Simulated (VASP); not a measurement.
Here is a VASP 6.6.1 calculation.

Contents of INCAR:

```
SYSTEM = FeO
ALGO = Normal
EDIFF = 1E-6
ENCUT = 600
GGA = PS
GGA_COMPAT = .False.
ISIF = 2
ISMEAR = -1
LASPH = .True.
LCHARG = .True.
LMAXMIX = 4
LORBIT = 11
LORBMOM = .True.
LREAL = .False.
LSORBIT = .True.
LVHAR = .True.
LWAVE = .False.
MAGMOM = 3.5 0 0 0 0 0
NBANDS = 26
NELM = 200
PREC = Accurate
SIGMA = 0.1
```

Contents of KPOINTS:

```
k-points
0
Gamma
  7 7 7
  0 0 0
```

POSCAR

```
FeO
1.0
    0.0000000000      2.1554000000      2.1554000000
    2.1554000000      0.0000000000      2.1554000000
    2.1554000000      2.1554000000      0.0000000000
Fe O
1 1
Direct
    0.0000000000      0.0000000000      0.0000000000
    0.5000000000      0.5000000000      0.5000000000
```

Potentials or basis: VASP PAW PBE potentials, release 64 (Fe, O).

The run is started by

```console
$ cat potpaw_PBE.64/Fe/POTCAR potpaw_PBE.64/O/POTCAR > POTCAR
$ mpirun -np 1 vasp_ncl > vasp.out
```

(1) What does it give for the pressure?

(2) Predict the net moment.

Results:

(1) -8.3 GPa.

(2) 3.99 μB per cell.

Caveat: the k points lie up to 0.36 Å⁻¹ apart; the PAW data sets were made with another functional, which shifts forces and pressure a little; a cell with one magnetic atom can't hold antiferromagnetic order, which such compounds often take.

Cost: the PBEsol single point with spin-orbit coupling behind this (2 atoms in its input) took 1.9 min on one MPI rank of Intel Xeon (Emerald Rapids). The host was shared, so the time is rough.
